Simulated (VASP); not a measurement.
Runs of VASP 6.6.1 on CO2. The structure is that of space group Pa-3 (No. 205), or close to it. The cells are those of the table. 

```csv
potentials or basis,cell,cutoff (eV),gap on the mesh (eV),pressure (GPa),largest force (eV/Å)
"VASP PAW PBE potentials, release 64 (C, O)","a = 6.416, b = 6.416, c = 6.264 Å, 12 atoms",520,6.14,-9.5,4.50
"VASP PAW PBE potentials, release 64 (C_h, O_h)","a = 6.122 Å, 12 atoms",1340,6.54,(b),1.20
"VASP PAW PBE potentials, release 64 (C, O)","a = 6.234, b = 6.234, c = 6.086 Å, 12 atoms",520,6.41,-4.1,1.76
"VASP PAW PBE potentials, release 64 (C, O)","a = 6.314, b = 6.314, c = 6.468 Å, 12 atoms",520,6.14,-9.5,4.50
"VASP PAW PBE potentials, release 64 (C, O)","a = 6.073, b = 6.073, c = 6.221 Å, 12 atoms",520,(a),-1.6,0.63
```

Alike in all rows: task single point; level PBE; no spin polarisation; k mesh 4 × 4 × 4; smearing gaussian 0.05 eV.

Q: Estimate the missing entries.

A: (a) 6.50; (b) -2.9.

Caveats: this functional lacks dispersion, which holds the molecules together, so the pressure and a relaxed volume are unreliable; forces of over 1 eV/Å act on the atoms, so gaps and moduli don't describe the material at rest (at least some runs); the cell stands under tension (at least some runs).

A k mesh can miss the band edges.

Time and hardware: 5 timed runs behind this (PBE single point; inputs of 12 atoms) took 97 s to 15 min of wall time each (median 5.6 min), on one MPI rank of AMD EPYC 7R13 (Zen 3) or Intel Xeon 6975P-C (Granite Rapids). Launch command: `mpirun -np 1 vasp_std > vasp.out`. The hosts were shared, so the times are rough.
